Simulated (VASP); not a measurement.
Here is a VASP 6.6.1 calculation.

INCAR

```
SYSTEM = AlGa15O24
PREC = Accurate
ENCUT = 700
EDIFF = 1E-6
ISMEAR = -1
SIGMA = 0.05
LREAL = Auto
LASPH = .TRUE.
NELM = 120
ALGO = Normal
ISIF = 2
LWAVE = .FALSE.
LCHARG = .FALSE.
GGA = PS
NBANDS = 579
ISYM = -1
GGA_COMPAT = .FALSE.
KPAR = 1
```

File KPOINTS:

```
explicit points
1
Reciprocal
  0.25000000   0.25000000   0.25000000 1
```

The input POSCAR:

```
AlGa15O24
1.0
   12.2495770000      0.0000000000     -0.0009710000
    0.0000000000      9.1187100000      0.0000000000
   -2.7544470000      0.0000000000     11.2681410000
Ga Al O
45 3 72
Direct
    0.4067590000      0.1663430000      0.1016070000
    0.4086460000      0.5028450000      0.1021780000
    0.4086780000      0.5035720000      0.6011250000
    0.4116620000      0.8303040000      0.1036350000
    0.4084240000      0.8282510000      0.5991300000
    0.1577430000      0.1654070000      0.1594610000
[... 112 lines left out ...]
    0.9958920000      0.8353310000      0.1292390000
    0.9989370000      0.8326050000      0.6285920000
```

Potentials or basis: VASP PAW PBE potentials, release 64 (Ga_d, Al, O).

Launch:

```console
$ cat potpaw_PBE.64/Ga_d/POTCAR potpaw_PBE.64/Al/POTCAR potpaw_PBE.64/O/POTCAR > POTCAR
$ mpirun -np 4 vasp_std > vasp.out
```

**Question.** Predict the pressure.

**Answer.** 0.6 GPa.

**Question.** Estimate the largest force.

**Answer.** 1.818 eV/Å.

**Question.** Predict the band gap on the k mesh.

**Answer.** 3.22 eV.

Stress tensor (GPa, compression positive):
```
0.29 0.14 0.26
0.14 0.76 0.20
0.26 0.20 0.64
```

Caveat: the PAW data sets were made with another functional, which shifts forces and pressure a little; a shifted mesh leaves out Γ, where band edges can lie. A k mesh can miss the band edges.

The PBEsol single point behind this (120 atoms in its input) took 15 min of wall time on 4 MPI ranks of Intel Xeon 6975P-C (Granite Rapids). The host was shared with other jobs.
